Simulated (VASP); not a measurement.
# TiAs3 (Pm-3n) in VASP: a series of runs

The runs below take TiAs3 through single point, with PBE.

Program: VASP 6.6.1. These are calculated values, not measurements. Logs are shortened: lines on timing, memory, paths and dates and some standing lists are left out, and cuts for length are marked.

### Step 1. The cell of the first run

Symmetry: Pm-3n, No. 223, cubic system. Conventional cell: a = 5.423 Å, b = 5.423 Å, c = 5.423 Å, α = 90.00°, β = 90.00°, γ = 90.00°. Within 4.0 Å of Ti (site symmetry m-3) lie 12 As at 3.03 Å. Within 3.6 Å of As (site symmetry -4m2) lie 10 As at 2.71 to 3.32 Å and 4 Ti at 3.03 Å.

### Step 2. Single point, PBE

File INCAR:

```
SYSTEM = TiAs3
ALGO     = Normal         ! electronic algorithm
EDIFF    = 1E-6           ! SCF threshold, eV
ENCUT    = 500            ! plane-wave cutoff, eV
GGA      = PE             ! functional
GGA_COMPAT= .FALSE.      
ISIF     = 2              ! what is computed and relaxed
ISMEAR   = 0              ! smearing method
LASPH    = .TRUE.         ! aspherical terms in the spheres
LCHARG   = .FALSE.        ! write CHGCAR
LREAL    = .FALSE.        ! projectors in reciprocal space
LWAVE    = .FALSE.        ! write WAVECAR
NBANDS   = 37             ! bands
NELM     = 120            ! most SCF steps
PREC     = Accurate       ! precision mode
SIGMA    = 0.1            ! smearing width, eV
```

File KPOINTS:

```
k-points
0
G
  4 4 4
  0 0 0
```

File POSCAR:

```
TiAs3
1.0
    5.4226624935      0.0000000000      0.0000000000
    0.0000000000      5.4226624935      0.0000000000
    0.0000000000      0.0000000000      5.4226624935
Ti As
2 6
Direct
    0.0000000000      0.0000000000      0.0000000000
    0.5000000000      0.5000000000      0.5000000000
    0.0000000000      0.5000000000      0.2500000000
    0.0000000000      0.5000000000      0.7500000000
    0.2500000000      0.0000000000      0.5000000000
    0.7500000000      0.0000000000      0.5000000000
    0.5000000000      0.7500000000      0.0000000000
    0.5000000000      0.2500000000      0.0000000000
```

Potentials or basis: VASP PAW PBE potentials, release 64 (Ti_sv, As).

The run is started by

```console
$ cat potpaw_PBE.64/Ti_sv/POTCAR potpaw_PBE.64/As/POTCAR > POTCAR
$ mpirun -np 1 vasp_std > vasp.out
```

OUTCAR:

```text
SYSTEM = TiAs3
   EDIFF = 1E-6
   ENCUT = 500
   GGA = PE
   ISIF = 2
   ISMEAR = 0
   LASPH = .TRUE.
   LREAL = .FALSE.
   NELM = 120
   PREC = Accurate

 ion  position               nearest neighbor table
   1  0.000  0.000  0.000-
   2  0.500  0.500  0.500-
   3  0.000  0.500  0.250-   4 2.71   4 2.71
   4  0.000  0.500  0.750-   3 2.71   3 2.71
   5  0.250  0.000  0.500-   6 2.71   6 2.71
   6  0.750  0.000  0.500-   5 2.71   5 2.71
   7  0.500  0.750  0.000-   8 2.71   8 2.71
   8  0.500  0.250  0.000-   7 2.71   7 2.71

  LATTYP: Found a simple cubic cell.
 ALAT       =     5.4226624935

  Lattice vectors:

 A1 = (   5.4226624935,   0.0000000000,   0.0000000000)
 A2 = (   0.0000000000,   5.4226624935,   0.0000000000)
 A3 = (   0.0000000000,   0.0000000000,   5.4226624935)

Analysis of symmetry for initial positions (statically):
=====================================================================
 Subroutine PRICEL returns:
 Original cell was already a primitive cell.

 Routine SETGRP: Setting up the symmetry group for a
 simple cubic supercell.

 Subroutine GETGRP returns: Found 48 space group operations
 (whereof 24 operations were pure point group operations)
 out of a pool of 48 trial point group operations.

The static configuration has the point symmetry T_h .
 The point group associated with its full space group is O_h .

Analysis of symmetry for dynamics (positions and initial velocities):
=====================================================================
 Subroutine PRICEL returns:
 Original cell was already a primitive cell.

 Routine SETGRP: Setting up the symmetry group for a
 simple cubic supercell.

 Subroutine GETGRP returns: Found 48 space group operations
 (whereof 24 operations were pure point group operations)
 out of a pool of 48 trial point group operations.

The dynamic configuration has the point symmetry T_h .
 The point group associated with its full space group is O_h .

 Subroutine INISYM returns: Found 48 space group operations
 (whereof 24 operations are pure point group operations),
 and found     1 'primitive' translations

----------------------------------------------------------------------------------------

                                     Primitive cell

  volume of cell :     159.4548

  direct lattice vectors                    reciprocal lattice vectors
     5.422662493  0.000000000  0.000000000     0.184411256  0.000000000  0.000000000
     0.000000000  5.422662493  0.000000000     0.000000000  0.184411256  0.000000000
     0.000000000  0.000000000  5.422662493     0.000000000  0.000000000  0.184411256

  length of vectors
     5.422662493  5.422662493  5.422662493     0.184411256  0.184411256  0.184411256

  position of ions in fractional coordinates (direct lattice)
     0.000000000  0.000000000  0.000000000
     0.500000000  0.500000000  0.500000000
     0.000000000  0.500000000  0.250000000
     0.000000000  0.500000000  0.750000000
     0.250000000  0.000000000  0.500000000
     0.750000000  0.000000000  0.500000000
     0.500000000  0.750000000  0.000000000
     0.500000000  0.250000000  0.000000000

  ion indices of the primitive-cell ions
   primitive index   ion index
                 1           1
                 2           2
                 3           3
                 4           4
                 5           5
                 6           6
                 7           7
                 8           8

----------------------------------------------------------------------------------------

 KPOINTS: k-points

Automatic generation of k-mesh.
 Grid dimensions read from file:
 generate k-points for:    4    4    4

 Generating k-lattice:

  Cartesian coordinates                     Fractional coordinates (reciprocal lattice)
     0.046102814  0.000000000  0.000000000     0.250000000  0.000000000  0.000000000
     0.000000000  0.046102814  0.000000000     0.000000000  0.250000000  0.000000000
     0.000000000  0.000000000  0.046102814     0.000000000  0.000000000  0.250000000

  Length of vectors
     0.046102814  0.046102814  0.046102814

  Shift w.r.t. Gamma in fractional coordinates (k-lattice)
     0.000000000  0.000000000  0.000000000

 Subroutine IBZKPT returns following result:
 ===========================================

 Found     10 irreducible k-points:

 Following reciprocal coordinates:
            Coordinates               Weight
  0.000000  0.000000  0.000000      1.000000
  0.250000  0.000000  0.000000      6.000000
  0.500000  0.000000  0.000000      3.000000
  0.250000  0.250000  0.000000     12.000000
  0.500000  0.250000  0.000000     12.000000
  0.500000  0.500000  0.000000      3.000000
  0.250000  0.250000  0.250000      8.000000
  0.500000  0.250000  0.250000     12.000000
  0.500000  0.500000  0.250000      6.000000
  0.500000  0.500000  0.500000      1.000000
   k-points           NKPTS =     10   k-points in BZ     NKDIM =     10   number of bands    NBANDS=     37
   number of dos      NEDOS =    301   number of ions     NIONS =      8
   total plane-waves  NPLWV =  64000
   dimension x,y,z NGX =    40 NGY =   40 NGZ =   40
   dimension x,y,z NGXF=    80 NGYF=   80 NGZF=   80
   ions per type =               2   6
   NGX,Y,Z   is equivalent  to a cutoff of  12.26, 12.26, 12.26 a.u.
   NGXF,Y,Z  is equivalent  to a cutoff of  24.53, 24.53, 24.53 a.u.
 SYSTEM =  TiAs3
   PREC   = accura    normal or accurate (medium, high low for compatibility)
   ISTART =      0    job   : 0-new  1-cont  2-samecut
   ICHARG =      2    charge: 1-file 2-atom 10-const
   ISPIN  =      1    spin polarized calculation?
   LNONCOLLINEAR =      F non collinear calculations
   LSORBIT =      F    spin-orbit coupling
   LASPH  =      T    aspherical Exc in radial PAW
   ENCUT  =  500.0 eV  36.75 Ry    6.06 a.u.   9.89  9.89  9.89*2*pi/ulx,y,z
   NELM   =    120;   NELMIN=  2; NELMDL= -5     # of ELM steps
   EDIFF  = 0.1E-05   stopping-criterion for ELM
   LREAL  =      F    real-space projection
   EDIFFG = 0.1E-04   stopping-criterion for IOM
   NSW    =      0    number of steps for IOM
   IBRION =     -1    ionic relax: 0-MD 1-quasi-New 2-CG
   NFREE  =      0    steps in history (QN), initial steepest desc. (CG)
   ISIF   =      2    stress and relaxation
   ISYM   =      2    0-nonsym 1-usesym 2-fastsym
   POTIM  = 0.5000    time-step for ionic-motion
   TEBEG  =    0.0;   TEEND  =   0.0 temperature during run
   PSTRESS=    0.0 pullay stress
   NELECT =      54.0000    total number of electrons
   NUPDOWN=      -1.0000    fix difference up-down
   EMIN   =  10.00;   EMAX   =-10.00  energy-range for DOS
   EFERMI =   0.00;   METHOD = LEGACY
   ISMEAR =     0;   SIGMA  =   0.10  broadening in eV -4-tet -1-fermi 0-gaus
   EFERMI_NEDOS =   21; number of points for ismear=-14 and -15
   IALGO  =     38    algorithm
   IMIX   =      4    mixing-type and parameters
     AMIX     =   0.40;   BMIX     =  1.00
     AMIX_MAG =   1.60;   BMIX_MAG =  1.00
  volume/ion in A,a.u.               =      19.93       134.51
  Fermi-wavevector in a.u.,A,eV,Ry     =   1.141108  2.156382 17.716527  1.302128
  Thomas-Fermi vector in A             =   2.277809
   LORBIT       =      0    0 simple, 1 ext, 2 COOP (PROOUT), +10 PAW based schemes
   GGA     = PE    functional components
   LHFCALC =     F    Hartree Fock is set to
   AEXX    =    0.0000 exact exchange contribution
   IVDW    =     0    specifies the selected vdW correction
   LEPSILON=     F    determine dielectric tensor
   LRPA    =     F    only Hartree local field effects (RPA)
 non-spin polarized calculation
 Gauss-broadening in eV      SIGMA  =   0.10
  energy-cutoff  :      500.00
  volume of cell :      159.45
 maximum number of plane-waves:      4076
 NGX is ok and might be reduce to    40

 number of electron      54.0000016 magnetization

 Free energy of the ion-electron system (eV)
  ---------------------------------------------------
  ext. energy  EPLUGINS =         0.00000000
  ---------------------------------------------------
  free energy    TOTEN  =       -43.70722430 eV

  energy without entropy =      -43.66878879  energy(sigma->0) =      -43.68800655

 E-fermi :   6.1214     XC(G=0): -10.6091

 val. band max:        6.0748918876   @ k =   0.5000   0.5000   0.0000
 cond. band min:       6.1423153481   @ k =   0.2500   0.0000   0.0000
 fundamental gap:      0.0674234605
 Fermi energy:         6.1213805686

 k-point     1 :       0.0000    0.0000    0.0000
  band No.  band energies     occupation
      1     -51.3700      2.00000
      2     -51.3698      2.00000
      3     -27.6075      2.00000
      4     -27.6075      2.00000
      5     -27.6075      2.00000
      6     -27.6052      2.00000
[... 29 lines left out ...]
     36       8.9304      0.00000
     37       9.2659      0.00000

 k-point     2 :       0.2500    0.0000    0.0000
  band No.  band energies     occupation
      1     -51.3700      2.00000
      2     -51.3699      2.00000
      3     -27.6074      2.00000
      4     -27.6071      2.00000
      5     -27.6071      2.00000
      6     -27.6058      2.00000
[... 29 lines left out ...]
     36       8.9012      0.00000
     37       8.9018      0.00000

 k-point     3 :       0.5000    0.0000    0.0000
  band No.  band energies     occupation
      1     -51.3699      2.00000
      2     -51.3699      2.00000
      3     -27.6069      2.00000
      4     -27.6069      2.00000
      5     -27.6063      2.00000
      6     -27.6063      2.00000
[... 29 lines left out ...]
     36       7.9101      0.00000
     37       8.9321      0.00000
[... 201 lines left out ...]
 k-point     9 :       0.5000    0.5000    0.2500
  band No.  band energies     occupation
      1     -51.3699      2.00000
      2     -51.3699      2.00000
      3     -27.6080      2.00000
      4     -27.6080      2.00000
      5     -27.6066      2.00000
      6     -27.6066      2.00000
[... 29 lines left out ...]
     36       8.1101      0.00000
     37       8.4029      0.00000

 k-point    10 :       0.5000    0.5000    0.5000
  band No.  band energies     occupation
      1     -51.3699      2.00000
      2     -51.3699      2.00000
      3     -27.6068      2.00000
      4     -27.6068      2.00000
      5     -27.6068      2.00000
      6     -27.6068      2.00000
[... 29 lines left out ...]
     36       8.1100      0.00000
     37       8.1100      0.00000

------------------------ aborting loop because EDIFF is reached ----------------------------------------

  FORCE on cell =-STRESS in cart. coord.  units (eV):
  Direction    XX          YY          ZZ          XY          YZ          ZX
  --------------------------------------------------------------------------------------
  -------------------------------------------------------------------------------------
  Total       -8.6413784     -8.6413784     -8.6413784     -0.0000000      0.0000000      0.0000000
  in kB      -86.8272170    -86.8272170    -86.8272170     -0.0000000      0.0000000      0.0000000
  external PRESSURE =     -86.8272170 kB  Pullay stress =       0.0000000 kB

 VOLUME and BASIS-vectors are now :
 -----------------------------------------------------------------------------
  energy-cutoff  :      500.00
  volume of cell :      159.45
      direct lattice vectors                 reciprocal lattice vectors
     5.422662493  0.000000000  0.000000000     0.184411256  0.000000000  0.000000000
     0.000000000  5.422662493  0.000000000     0.000000000  0.184411256  0.000000000
     0.000000000  0.000000000  5.422662493     0.000000000  0.000000000  0.184411256

 POSITION                                       TOTAL-FORCE (eV/Angst)
 -----------------------------------------------------------------------------------
      0.00000      0.00000      0.00000         0.000000      0.000000      0.000000
      2.71133      2.71133      2.71133         0.000000      0.000000      0.000000
      0.00000      2.71133      1.35567         0.000000      0.000000      0.000000
      0.00000      2.71133      4.06700        -0.000000      0.000000      0.000000
      1.35567      0.00000      2.71133         0.000000     -0.000000      0.000000
      4.06700      0.00000      2.71133        -0.000000      0.000000     -0.000000
      2.71133      4.06700      0.00000         0.000000      0.000000      0.000000
      2.71133      1.35567      0.00000        -0.000000      0.000000     -0.000000
 -----------------------------------------------------------------------------------
    total drift:                               -0.000000      0.000000     -0.000000

  FREE ENERGIE OF THE ION-ELECTRON SYSTEM (eV)
  ---------------------------------------------------
  free  energy   TOTEN  =       -43.7072243041 eV

  energy  without entropy=      -43.6687887933  energy(sigma->0) =      -43.68800655
```

It took 50 s on 1 thread of Intel Xeon 8481C, shared host; peak memory 0.26 GiB.

Results:

| Item | Value |
| --- | --- |
| Free energy | -43.7072 eV |
| Pressure | -8.7 GPa |
| Band gap on the k mesh | zero (bands 27 and 28 overlap by 0.80 eV) |

Caveat: the cell stands under tension.

### Step 3. Single point, PBE

This run uses another cell than the first one, of 17.70 Å³/atom.

File INCAR:

```
  PREC = Accurate
  ENCUT = 500
  EDIFF = 1E-6
  ISMEAR = 0
  SIGMA = 0.1
  LREAL = False
  LASPH = True
  NELM = 120
  ALGO = Normal
  ISIF = 2
  LWAVE = False
  LCHARG = True
  GGA = PE
  LELF = True
  LVHAR = True
  NBANDS = 37
  GGA_COMPAT = False
```

File KPOINTS:

```
regular mesh
0
Gamma
  4 4 4
```

Edit POSCAR of step 2 so:

```diff
@@ -2,5 +2,5 @@
 1.0
-    5.4226624935      0.0000000000      0.0000000000
-    0.0000000000      5.4226624935      0.0000000000
-    0.0000000000      0.0000000000      5.4226624935
+    5.2123122969      0.0000000000      0.0000000000
+    0.0000000000      5.2123122969      0.0000000000
+    0.0000000000      0.0000000000      5.2123122969
 Ti As
```

Potentials or basis: VASP PAW PBE potentials, release 64 (Ti_sv, As).

The run is started by

```console
$ cat potpaw_PBE.64/Ti_sv/POTCAR potpaw_PBE.64/As/POTCAR > POTCAR
$ mpirun -np 1 vasp_std > vasp.out
```

Run time: 59 s. Hardware: 1 thread of Intel Xeon 8481C, shared host; peak memory 0.25 GiB.

It converged, with:

```
Free energy            : -44.2262 eV
Pressure               : 0.1 GPa
Band gap on the k mesh : zero (bands 27 and 28 overlap by 0.96 eV)
```

Levels at points of the mesh, in eV from the Fermi level:
```csv
k point,band 26,band 27,band 28,band 29,band 30,band 31
"(0.00, 0.00, 0.00)",-0.50,-0.46,-0.46,-0.46,1.36,1.36
"(0.50, 0.00, 0.00)",-0.54,0.00,0.00,0.90,0.90,1.28
"(0.50, 0.50, 0.00)",-0.28,0.05,0.20,0.60,0.92,1.23
"(0.50, 0.50, 0.50)",-1.01,-0.67,-0.67,-0.67,-0.67,-0.67
```

The gap in the log of VASP goes by the Fermi energy; the results here count the filled bands.